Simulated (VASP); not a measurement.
Here is a VASP 6.6.1 calculation.

Contents of INCAR:

```
SYSTEM = ZnO
ALGO = Normal
EDIFF = 1E-6
ENCUT = 1340
GGA = PE
GGA_COMPAT = .False.
ISIF = 2
ISMEAR = 0
LASPH = .True.
LCHARG = .True.
LELF = .True.
LREAL = .False.
LVHAR = .True.
LWAVE = .False.
NBANDS = 26
NELM = 120
PREC = Accurate
SIGMA = 0.020999999999999998
```

Contents of KPOINTS:

```
k-points
0
Gamma
  9 9 5
  0 0 0
```

The input POSCAR:

```
ZnO
1.0
    3.2493080000      0.0000000000      0.0000000000
   -1.6246540000      2.8139832727      0.0000000000
    0.0000000000      0.0000000000      5.2057090000
Zn O
2 2
Direct
    0.6666666667      0.3333333333      0.0000000000
    0.3333333333      0.6666666667      0.5000000000
    0.3333333333      0.6666666667      0.8790100000
    0.6666666667      0.3333333333      0.3790100000
```

Potentials or basis: VASP PAW PBE potentials, release 64 (Zn, O_h).

Launch:

```bash
$ cat potpaw_PBE.64/Zn/POTCAR potpaw_PBE.64/O_h/POTCAR > POTCAR
$ mpirun -np 1 vasp_std > vasp.out
```

Task: Predict the largest force.

Result: 0.074 eV/Å.

Task: What does it give for the pressure?

Result: 5.8 GPa.

Stress tensor (GPa, compression positive):
```
5.24 0.00 0.00
0.00 5.24 0.00
0.00 0.00 6.99
```

Caveat: the cell stands under pressure.

The PBE single point behind this (4 atoms in its input) took 1.9 min of wall time on one MPI rank of Intel Xeon Platinum 8488C (Sapphire Rapids). The host was shared with other jobs.
